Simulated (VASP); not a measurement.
Wanted: the native input for a VASP 6.6.1 run.

- Task: single point
- Functional: PBE
- Dispersion: D3(BJ)
- Potentials or basis: VASP PAW PBE potentials, release 64 (C_h, F_h, H_h)
- Cutoff: 1010 eV
- k mesh: 2 × 2 × 1
- Occupations: gaussian, width 0.02 eV
- Spin: no spin polarisation
- Dipole correction: no
- Further INCAR settings: LREAL = Auto; ALGO = Normal; EDIFF = 1e-06; NBANDS = 56; NELMDL = -8

The structure of HC18F lies in POSCAR:

```
HC18F
1.0
    7.3980000000      0.0000000000      0.0000000000
   -3.6990000000      6.4068560000      0.0000000000
    0.0000000000      0.0000000000     11.0000000000
C F H
18 1 1
Direct
   -0.0127506414     -0.0071715697      0.0772028355
    0.2114762697      0.1049085817      0.0772586711
   -0.0120359816      0.3284258143      0.0773031395
    0.2105885554      0.4397348779      0.0772354605
   -0.0104934541      0.6609425347      0.0773645817
    0.2091352823      0.7708854485      0.0773562059
    0.3212992718     -0.0049016285      0.0773570989
    0.5439198300      0.1064350847      0.0773322155
    0.3227103796      0.3275524053      0.0772091913
    0.5423145618      0.4370966915      0.0772969339
    0.3202079800      0.6593416840      0.0773212844
    0.5446005523      0.7717584829      0.0774931850
    0.6561834965     -0.0054208271      0.0772984658
    0.8758249556      0.1042092848      0.0771983396
    0.6538494857      0.3260335118      0.0773342028
    0.8781265930      0.4382530364      0.0773765126
    0.6547090489      0.6616525384      0.0776630972
    0.8776978038      0.7732402569      0.0773390023
    0.6246005392      0.7019036731      0.3612881035
    0.6250724815      0.7014163284      0.2758623630
```

These files were run (other wordings do the same):

INCAR

```
SYSTEM = HC18F
PREC = Accurate
ENCUT = 1010
EDIFF = 1E-6
ISMEAR = 0
SIGMA = 0.02
LREAL = Auto
LASPH = .True.
NELM = 120
ALGO = Normal
ISIF = 2
LWAVE = .False.
LCHARG = .False.
GGA = PE
IVDW = 12
NBANDS = 56
GGA_COMPAT = .False.
NELMDL = -8
```

KPOINTS

```
regular mesh
0
Gamma
  2 2 1
  0 0 0
```

Potentials or basis: VASP PAW PBE potentials, release 64 (C_h, F_h, H_h).

The run is started by

```sh
$ cat potpaw_PBE.64/C_h/POTCAR potpaw_PBE.64/F_h/POTCAR potpaw_PBE.64/H_h/POTCAR > POTCAR
$ mpirun -np 1 vasp_std > vasp.out
```

Results of the run:

```yaml
Largest_force: 0.026 eV/Å
Band_gap_on_the_k_mesh: 0.19 eV
Dispersion_energy_per_atom: -0.085 eV
```

Caveat: the k points lie up to 0.49 Å⁻¹ apart; there is no dipole correction, which matters where the two faces differ.

Run time: 12 min on 1 thread of Intel(R) Xeon(R) Platinum 8488C (Sapphire Rapids) (shared host), peak memory 1.4 GiB.
